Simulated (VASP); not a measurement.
# MgSe in VASP: notebook

Runs on MgSe. Level: PBE. Tasks: single point.

Program: VASP 6.6.1. These are calculated values, not measurements. Logs are shortened: lines on timing, memory, paths and dates and some standing lists are left out, and cuts for length are marked.

**1. The cell of the first run**

Symmetry: Fm-3m, No. 225, cubic system. Conventional cell: a = 5.473 Å, b = 5.473 Å, c = 5.473 Å, α = 90.00°, β = 90.00°, γ = 90.00°. Mg (site symmetry m-3m) has 6 Se at 2.74 Å within 3.6 Å. Se (site symmetry m-3m) has 6 Mg at 2.74 Å within 3.6 Å.

**2. Single point, PBE**

INCAR reads:

```
SYSTEM = MgSe
  PREC = Accurate
  ENCUT = 600
  EDIFF = 1E-6
  ISMEAR = 0
  SIGMA = 0.01
  LREAL = .False.
  LASPH = .True.
  NELM = 120
  ALGO = Normal
  ISIF = 2
  LWAVE = .False.
  LCHARG = .True.
  GGA = PE
  LELF = .True.
  LVHAR = .True.
  NBANDS = 11
  GGA_COMPAT = .False.
```

KPOINTS reads:

```
Automatic mesh
0
Gamma
  4 4 4
  0 0 0
```

POSCAR reads:

```
MgSe
1.0
    0.0000000000      2.7362693763      2.7362693763
    2.7362693763      0.0000000000      2.7362693763
    2.7362693763      2.7362693763      0.0000000000
Mg Se
1 1
Direct
    0.0000000000      0.0000000000      0.0000000000
    0.5000000000      0.5000000000      0.5000000000
```

Potentials or basis: VASP PAW PBE potentials, release 64 (Mg, Se).

On the command line:

```bash
$ cat potpaw_PBE.64/Mg/POTCAR potpaw_PBE.64/Se/POTCAR > POTCAR
$ mpirun -np 1 vasp_std > vasp.out
```

OUTCAR:

```text
SYSTEM = MgSe
   PREC = Accurate
   ENCUT = 600
   EDIFF = 1E-6
   ISMEAR = 0
   LREAL = .False.
   LASPH = .True.
   NELM = 120
   ISIF = 2
   GGA = PE

 ion  position               nearest neighbor table
   1  0.000  0.000  0.000-   2 2.74   2 2.74   2 2.74   2 2.74   2 2.74   2 2.74
   2  0.500  0.500  0.500-   1 2.74   1 2.74   1 2.74   1 2.74   1 2.74   1 2.74

  LATTYP: Found a face centered cubic cell.
 ALAT       =     5.4725387526

  Lattice vectors:

 A1 = (   0.0000000000,   2.7362693763,   2.7362693763)
 A2 = (   2.7362693763,   0.0000000000,   2.7362693763)
 A3 = (   2.7362693763,   2.7362693763,   0.0000000000)

Analysis of symmetry for initial positions (statically):
=====================================================================
 Subroutine PRICEL returns:
 Original cell was already a primitive cell.

 Routine SETGRP: Setting up the symmetry group for a
 face centered cubic supercell.

 Subroutine GETGRP returns: Found 48 space group operations
 (whereof 48 operations were pure point group operations)
 out of a pool of 48 trial point group operations.

The static configuration has the point symmetry O_h .

Analysis of symmetry for dynamics (positions and initial velocities):
=====================================================================
 Subroutine PRICEL returns:
 Original cell was already a primitive cell.

 Routine SETGRP: Setting up the symmetry group for a
 face centered cubic supercell.

 Subroutine GETGRP returns: Found 48 space group operations
 (whereof 48 operations were pure point group operations)
 out of a pool of 48 trial point group operations.

The dynamic configuration has the point symmetry O_h .

 Subroutine INISYM returns: Found 48 space group operations
 (whereof 48 operations are pure point group operations),
 and found     1 'primitive' translations

----------------------------------------------------------------------------------------

                                     Primitive cell

  volume of cell :      40.9738

  direct lattice vectors                    reciprocal lattice vectors
     0.000000000  2.736269376  2.736269376    -0.182730547  0.182730547  0.182730547
     2.736269376  0.000000000  2.736269376     0.182730547 -0.182730547  0.182730547
     2.736269376  2.736269376  0.000000000     0.182730547  0.182730547 -0.182730547

  length of vectors
     3.869669262  3.869669262  3.869669262     0.316498592  0.316498592  0.316498592

  position of ions in fractional coordinates (direct lattice)
     0.000000000  0.000000000  0.000000000
     0.500000000  0.500000000  0.500000000

  ion indices of the primitive-cell ions
   primitive index   ion index
                 1           1
                 2           2

----------------------------------------------------------------------------------------

 KPOINTS: Automatic mesh

Automatic generation of k-mesh.
 Grid dimensions read from file:
 generate k-points for:    4    4    4

 Generating k-lattice:

  Cartesian coordinates                     Fractional coordinates (reciprocal lattice)
    -0.045682637  0.045682637  0.045682637     0.250000000  0.000000000  0.000000000
     0.045682637 -0.045682637  0.045682637     0.000000000  0.250000000  0.000000000
     0.045682637  0.045682637 -0.045682637     0.000000000  0.000000000  0.250000000

  Length of vectors
     0.079124648  0.079124648  0.079124648

  Shift w.r.t. Gamma in fractional coordinates (k-lattice)
     0.000000000  0.000000000  0.000000000

 Subroutine IBZKPT returns following result:
 ===========================================

 Found      8 irreducible k-points:

 Following reciprocal coordinates:
            Coordinates               Weight
  0.000000  0.000000  0.000000      1.000000
  0.250000  0.000000  0.000000      8.000000
  0.500000  0.000000  0.000000      4.000000
  0.250000  0.250000  0.000000      6.000000
  0.500000  0.250000  0.000000     24.000000
 -0.250000  0.250000  0.000000     12.000000
  0.500000  0.500000  0.000000      3.000000
 -0.250000  0.500000  0.250000      6.000000
   k-points           NKPTS =      8   k-points in BZ     NKDIM =      8   number of bands    NBANDS=     11
   number of dos      NEDOS =    301   number of ions     NIONS =      2
   total plane-waves  NPLWV =  32768
   dimension x,y,z NGX =    32 NGY =   32 NGZ =   32
   dimension x,y,z NGXF=    64 NGYF=   64 NGZF=   64
   ions per type =               1   1
   NGX,Y,Z   is equivalent  to a cutoff of  13.75, 13.75, 13.75 a.u.
   NGXF,Y,Z  is equivalent  to a cutoff of  27.50, 27.50, 27.50 a.u.
 SYSTEM =  MgSe
   PREC   = accura    normal or accurate (medium, high low for compatibility)
   ISTART =      0    job   : 0-new  1-cont  2-samecut
   ICHARG =      2    charge: 1-file 2-atom 10-const
   ISPIN  =      1    spin polarized calculation?
   LNONCOLLINEAR =      F non collinear calculations
   LSORBIT =      F    spin-orbit coupling
   LASPH  =      T    aspherical Exc in radial PAW
   ENCUT  =  600.0 eV  44.10 Ry    6.64 a.u.   7.73  7.73  7.73*2*pi/ulx,y,z
   NELM   =    120;   NELMIN=  2; NELMDL= -5     # of ELM steps
   EDIFF  = 0.1E-05   stopping-criterion for ELM
   LREAL  =      F    real-space projection
   EDIFFG = 0.1E-04   stopping-criterion for IOM
   NSW    =      0    number of steps for IOM
   IBRION =     -1    ionic relax: 0-MD 1-quasi-New 2-CG
   NFREE  =      0    steps in history (QN), initial steepest desc. (CG)
   ISIF   =      2    stress and relaxation
   ISYM   =      2    0-nonsym 1-usesym 2-fastsym
   POTIM  = 0.5000    time-step for ionic-motion
   TEBEG  =    0.0;   TEEND  =   0.0 temperature during run
   PSTRESS=    0.0 pullay stress
   NELECT =       8.0000    total number of electrons
   NUPDOWN=      -1.0000    fix difference up-down
   EMIN   =  10.00;   EMAX   =-10.00  energy-range for DOS
   EFERMI =   0.00;   METHOD = LEGACY
   ISMEAR =     0;   SIGMA  =   0.01  broadening in eV -4-tet -1-fermi 0-gaus
   EFERMI_NEDOS =   21; number of points for ismear=-14 and -15
   IALGO  =     38    algorithm
   IMIX   =      4    mixing-type and parameters
     AMIX     =   0.40;   BMIX     =  1.00
     AMIX_MAG =   1.60;   BMIX_MAG =  1.00
  volume/ion in A,a.u.               =      20.49       138.25
  Fermi-wavevector in a.u.,A,eV,Ry     =   0.949735  1.794740 12.272420  0.901997
  Thomas-Fermi vector in A             =   2.078046
   LORBIT       =      0    0 simple, 1 ext, 2 COOP (PROOUT), +10 PAW based schemes
   GGA     = PE    functional components
   LHFCALC =     F    Hartree Fock is set to
   AEXX    =    0.0000 exact exchange contribution
   IVDW    =     0    specifies the selected vdW correction
   LEPSILON=     F    determine dielectric tensor
   LRPA    =     F    only Hartree local field effects (RPA)
 non-spin polarized calculation
 Gauss-broadening in eV      SIGMA  =   0.01
  energy-cutoff  :      600.00
  volume of cell :       40.97
 maximum number of plane-waves:      1384
 NGX is ok and might be reduce to    32
   NGX = 15   NGY = 15   NGZ = 15

 number of electron       8.0000000 magnetization

 Free energy of the ion-electron system (eV)
  ---------------------------------------------------
  ext. energy  EPLUGINS =         0.00000000
  ---------------------------------------------------
  free energy    TOTEN  =        -7.41866746 eV

  energy without entropy =       -7.41866746  energy(sigma->0) =       -7.41866746

 E-fermi :   3.2143     XC(G=0):  -9.4310

 val. band max:        3.1631004540   @ k =   0.0000   0.0000   0.0000
 cond. band min:       4.9123847831   @ k =   0.5000   0.5000   0.0000
 fundamental gap:      1.7492843291
 Fermi energy:         3.2143374539

 k-point     1 :       0.0000    0.0000    0.0000
  band No.  band energies     occupation
      1      -9.7129      2.00000
      2       3.1631      2.00000
      3       3.1631      2.00000
      4       3.1631      2.00000
      5       5.6664      0.00000
      6      10.5554      0.00000
      7      10.5554      0.00000
      8      10.5554      0.00000
      9      13.0880      0.00000
     10      13.0880      0.00000
     11      14.1081      0.00000

 k-point     2 :       0.2500    0.0000    0.0000
  band No.  band energies     occupation
      1      -9.2325      2.00000
      2       0.1682      2.00000
      3       2.8502      2.00000
      4       2.8502      2.00000
      5       7.2297      0.00000
      6      10.1896      0.00000
      7      10.1896      0.00000
      8      10.8577      0.00000
      9      12.6975      0.00000
     10      12.6975      0.00000
     11      13.0802      0.00000

 k-point     3 :       0.5000    0.0000    0.0000
  band No.  band energies     occupation
      1      -8.6134      2.00000
      2      -1.7404      2.00000
      3       2.5922      2.00000
      4       2.5922      2.00000
      5       6.9573      0.00000
      6       9.2177      0.00000
      7       9.2177      0.00000
      8      11.6695      0.00000
      9      14.5209      0.00000
     10      16.9671      0.00000
     11      16.9671      0.00000

 k-point     4 :       0.2500    0.2500    0.0000
  band No.  band energies     occupation
      1      -9.0811      2.00000
      2       0.4406      2.00000
      3       2.1355      2.00000
      4       2.1355      2.00000
      5       7.1542      0.00000
      6       8.2773      0.00000
      7      10.5066      0.00000
      8      12.6979      0.00000
      9      12.6979      0.00000
     10      14.0802      0.00000
     11      16.4651      0.00000

 k-point     5 :       0.5000    0.2500    0.0000
  band No.  band energies     occupation
      1      -8.4704      2.00000
      2      -0.9686      2.00000
      3       0.8822      2.00000
      4       1.9107      2.00000
      5       6.6468      0.00000
      6       9.4251      0.00000
      7      11.2311      0.00000
      8      11.3334      0.00000
      9      14.5959      0.00000
     10      16.8715      0.00000
     11      17.2395      0.00000

 k-point     6 :      -0.2500    0.2500    0.0000
  band No.  band energies     occupation
      1      -8.6679      2.00000
      2      -0.6816      2.00000
      3       0.7683      2.00000
      4       2.5441      2.00000
      5       7.9271      0.00000
      6       9.8873      0.00000
      7      10.1875      0.00000
      8      10.6915      0.00000
      9      12.9662      0.00000
     10      15.8452      0.00000
     11      16.2716      0.00000

 k-point     7 :       0.5000    0.5000    0.0000
  band No.  band energies     occupation
      1      -8.2979      2.00000
      2      -1.0524      2.00000
      3       1.3977      2.00000
      4       1.3977      2.00000
      5       4.9124      0.00000
      6       7.1349      0.00000
      7      14.7964      0.00000
      8      15.2183      0.00000
      9      15.2183      0.00000
     10      15.7211      0.00000
     11      18.9824      0.00000

 k-point     8 :      -0.2500    0.5000    0.2500
  band No.  band energies     occupation
      1      -8.2638      2.00000
      2      -0.1160      2.00000
      3      -0.1160      2.00000
      4       0.6300      2.00000
      5       7.6349      0.00000
      6      10.0727      0.00000
      7      10.7020      0.00000
      8      10.7020      0.00000
      9      16.1567      0.00000
     10      16.1567      0.00000
     11      17.8262      0.00000

------------------------ aborting loop because EDIFF is reached ----------------------------------------

  FORCE on cell =-STRESS in cart. coord.  units (eV):
  Direction    XX          YY          ZZ          XY          YZ          ZX
  --------------------------------------------------------------------------------------
  -------------------------------------------------------------------------------------
  Total        0.3896881      0.3896881      0.3896881      0.0000000      0.0000000      0.0000000
  in kB       15.2377615     15.2377615     15.2377615      0.0000000      0.0000000      0.0000000
  external PRESSURE =      15.2377615 kB  Pullay stress =       0.0000000 kB

 VOLUME and BASIS-vectors are now :
 -----------------------------------------------------------------------------
  energy-cutoff  :      600.00
  volume of cell :       40.97
      direct lattice vectors                 reciprocal lattice vectors
     0.000000000  2.736269376  2.736269376    -0.182730547  0.182730547  0.182730547
     2.736269376  0.000000000  2.736269376     0.182730547 -0.182730547  0.182730547
     2.736269376  2.736269376  0.000000000     0.182730547  0.182730547 -0.182730547

 POSITION                                       TOTAL-FORCE (eV/Angst)
 -----------------------------------------------------------------------------------
      0.00000      0.00000      0.00000        -0.000000     -0.000000      0.000000
      2.73627      2.73627      2.73627         0.000000      0.000000     -0.000000
 -----------------------------------------------------------------------------------
    total drift:                               -0.000000     -0.000000      0.000000

  FREE ENERGIE OF THE ION-ELECTRON SYSTEM (eV)
  ---------------------------------------------------
  free  energy   TOTEN  =        -7.4186674550 eV

  energy  without entropy=       -7.4186674550  energy(sigma->0) =       -7.41866746
```

Wall time 10 s (1 thread of Intel Xeon 8259CL, shared host); peak memory 0.17 GiB.

Results:

```yaml
Free_energy: -7.4187 eV
Pressure: 1.5 GPa
Band_gap_on_the_k_mesh: 1.75 eV (least direct gap 2.50 eV)
```

Levels at points of the mesh, in eV from the valence-band top:
```tsv
k point	band 1	band 2	band 3	band 4	band 5	band 6	band 7	band 8	band 9
(0.00, 0.00, 0.00)	-12.88	0.00	0.00	0.00	2.50	7.39	7.39	7.39	9.92
(0.50, 0.00, 0.00)	-11.78	-4.90	-0.57	-0.57	3.79	6.05	6.05	8.51	11.36
(0.50, 0.50, 0.00)	-11.46	-4.22	-1.77	-1.77	1.75	3.97	11.63	12.06	12.06
```

Caveat: the k points lie up to 0.50 Å⁻¹ apart. A k mesh can miss the band edges.

**3. Single point, PBE (strain -1.0%)**

INCAR reads:

```
PREC = Accurate
ENCUT = 600
EDIFF = 1E-6
ISMEAR = 0
SIGMA = 0.01
LREAL = F
LASPH = T
NELM = 120
ALGO = Normal
ISIF = 2
LWAVE = F
LCHARG = T
GGA = PE
LELF = T
LVHAR = T
NBANDS = 11
GGA_COMPAT = F
```

KPOINTS reads:

```
Automatic mesh
0
Gamma
  4 4 4
```

POSCAR reads:

```
MgSe
1.0
    0.0000000000      2.7089066825      2.7089066825
    2.7089066825      0.0000000000      2.7089066825
    2.7089066825      2.7089066825      0.0000000000
Mg Se
1 1
Direct
    0.0000000000      0.0000000000      0.0000000000
    0.5000000000      0.5000000000      0.5000000000
```

Potentials or basis: VASP PAW PBE potentials, release 64 (Mg, Se).

On the command line:

```bash
$ cat potpaw_PBE.64/Mg/POTCAR potpaw_PBE.64/Se/POTCAR > POTCAR
$ mpirun -np 1 vasp_std > vasp.out
```

It took 11 s on 1 thread of Intel Xeon 8259CL, shared host; peak memory 0.17 GiB.

The run converged. Its results:

| Quantity | Value |
| --- | --- |
| Free energy | -7.3992 eV |
| Pressure | 3.7 GPa |
| Band gap on the k mesh | 1.80 eV (least direct gap 2.71 eV) |

Levels at points of the mesh, in eV from the valence-band top:
```tsv
k point	band 1	band 2	band 3	band 4	band 5	band 6	band 7	band 8	band 9
(0.00, 0.00, 0.00)	-13.05	0.00	0.00	0.00	2.71	7.38	7.38	7.38	9.98
(0.50, 0.00, 0.00)	-11.87	-5.07	-0.61	-0.61	3.83	6.09	6.09	8.74	11.57
(0.50, 0.50, 0.00)	-11.53	-4.38	-1.84	-1.84	1.80	3.88	11.93	12.34	12.34
```

Caveat: the k points lie up to 0.50 Å⁻¹ apart; the cell differs from its parent crystal (strain -1.0%). A k mesh can miss the band edges.

**4. Single point, PBE (uniaxial x strain -1.5%)**

INCAR reads:

```
SYSTEM = MgSe
PREC = Accurate
ENCUT = 600
EDIFF = 1E-6
ISMEAR = 0
SIGMA = 0.01
LREAL = .FALSE.
LASPH = .TRUE.
NELM = 120
ALGO = Normal
ISIF = 2
LWAVE = .FALSE.
LCHARG = .TRUE.
GGA = PE
LELF = .TRUE.
LVHAR = .TRUE.
NBANDS = 11
GGA_COMPAT = .FALSE.
```

KPOINTS reads:

```
regular mesh
0
G
  4 4 4
  0 0 0
```

POSCAR reads:

```
MgSe
1.0
    0.0000000000      2.7362693763      2.7362693763
    2.6952253357      0.0000000000      2.7362693763
    2.6952253357      2.7362693763      0.0000000000
Mg Se
1 1
Direct
    0.0000000000      0.0000000000      0.0000000000
    0.5000000000      0.5000000000      0.5000000000
```

On the command line:

```bash
$ cat potpaw_PBE.64/Mg/POTCAR potpaw_PBE.64/Se/POTCAR > POTCAR
$ mpirun -np 1 vasp_std > vasp.out
```

It took 12 s on 1 thread of Intel Xeon 8259CL, shared host; peak memory 0.17 GiB.

It converged, with:

| Item | Value |
| --- | --- |
| Free energy | -7.4090 eV |
| Pressure | 2.6 GPa |
| Band gap on the k mesh | 1.70 eV (least direct gap 2.58 eV) |

Stress tensor (GPa, compression positive):
```
3.57 0.00 0.00
0.00 2.11 0.00
0.00 0.00 2.11
```

Levels at points of the mesh, in eV from the valence-band top:
```csv
k point,band 1,band 2,band 3,band 4,band 5,band 6,band 7,band 8
"(0.00, 0.00, 0.00)",-12.99,-0.08,0.00,0.00,2.58,7.31,7.31,7.46
"(0.50, 0.00, 0.00)",-11.85,-5.01,-0.64,-0.59,3.78,5.97,6.13,8.60
"(0.50, 0.50, 0.00)",-11.54,-4.33,-1.87,-1.74,1.77,3.92,11.70,11.98
"(0.00, 0.50, 0.50)",-11.49,-4.31,-1.87,-1.87,1.70,3.87,11.85,12.11
```

Caveat: the k points lie up to 0.50 Å⁻¹ apart; the cell differs from its parent crystal (uniaxial x strain -1.5%).

**5. Single point, PBE (epitaxial 111 strain +1.5%)**

INCAR reads:

```
PREC     = Accurate       # precision mode
ENCUT    = 600            # plane-wave cutoff, eV
EDIFF    = 1E-6           # SCF threshold, eV
ISMEAR   = 0              # smearing method
SIGMA    = 0.01           # smearing width, eV
LREAL    = F              # projectors in reciprocal space
LASPH    = T              # aspherical terms in the spheres
NELM     = 120            # most SCF steps
ALGO     = Normal         # electronic algorithm
ISIF     = 2              # what is computed and relaxed
LWAVE    = F              # write WAVECAR
LCHARG   = F              # write CHGCAR
GGA      = PE             # functional
NBANDS   = 11             # bands
GGA_COMPAT= F
```

KPOINTS reads:

```
regular mesh
0
Gamma
  4 4 4
```

POSCAR reads:

```
MgSe
1.0
   -0.0410440406      2.7362693763      2.7362693763
    2.7362693763     -0.0410440406      2.7362693763
    2.7362693763      2.7362693763     -0.0410440406
Mg Se
1 1
Direct
    0.0000000000      0.0000000000      0.0000000000
    0.5000000000      0.5000000000      0.5000000000
```

On the command line:

```bash
$ cat potpaw_PBE.64/Mg/POTCAR potpaw_PBE.64/Se/POTCAR > POTCAR
$ mpirun -np 1 vasp_std > vasp.out
```

It took 11 s on 1 thread of Intel Xeon 8259CL, shared host; peak memory 0.17 GiB.

It converged, with:

```yaml
Free_energy: -7.4195 eV
Pressure: 0.1 GPa
Band_gap_on_the_k_mesh: 1.57 eV (least direct gap 2.21 eV)
```

Stress tensor (GPa, compression positive):
```
0.10 0.63 0.63
0.63 0.10 0.63
0.63 0.63 0.10
```

Levels at points of the mesh, in eV from the valence-band top:
| k point | band 1 | band 2 | band 3 | band 4 | band 5 | band 6 | band 7 | band 8 |
| --- | --- | --- | --- | --- | --- | --- | --- | --- |
| (0.00, 0.00, 0.00) | -12.89 | -0.20 | -0.20 | 0.00 | 2.21 | 7.14 | 7.14 | 7.52 |
| (0.50, 0.00, 0.00) | -11.86 | -4.94 | -0.70 | -0.59 | 3.67 | 5.86 | 6.04 | 8.23 |
| (0.50, 0.50, 0.00) | -11.54 | -4.23 | -1.94 | -1.75 | 1.57 | 3.91 | 11.19 | 11.70 |
| (0.50, 0.50, 0.50) | -11.79 | -4.85 | -0.78 | -0.78 | 3.49 | 5.73 | 5.73 | 8.07 |

Caveat: the k points lie up to 0.49 Å⁻¹ apart; the cell differs from its parent crystal (epitaxial 111 strain +1.5%). A k mesh can miss the band edges.

**6. Summary**

| cell | gap on the mesh (eV) | pressure (GPa) |
| --- | --- | --- |
| a = 3.870 Å, angles 60.0°, 2 atoms | 1.75 | 1.5 |
| a = 3.831 Å, angles 60.0°, 2 atoms | 1.80 | 3.7 |
| a = 3.870, b = 3.841, c = 3.841 Å, angles 60.5, 59.8, 59.8°, 2 atoms | 1.70 | 2.6 |
| a = 3.870 Å, angles 61.0°, 2 atoms | 1.57 | 0.1 |

Alike in all rows: task single point; level PBE; potentials or basis VASP PAW PBE potentials, release 64 (Mg, Se); no spin polarisation; k mesh 4 × 4 × 4; cutoff (eV) 600; smearing gaussian 0.01 eV.

Caveats: all runs use coarse meshes.

Absolute energies hang on the potentials; compare differences alone.
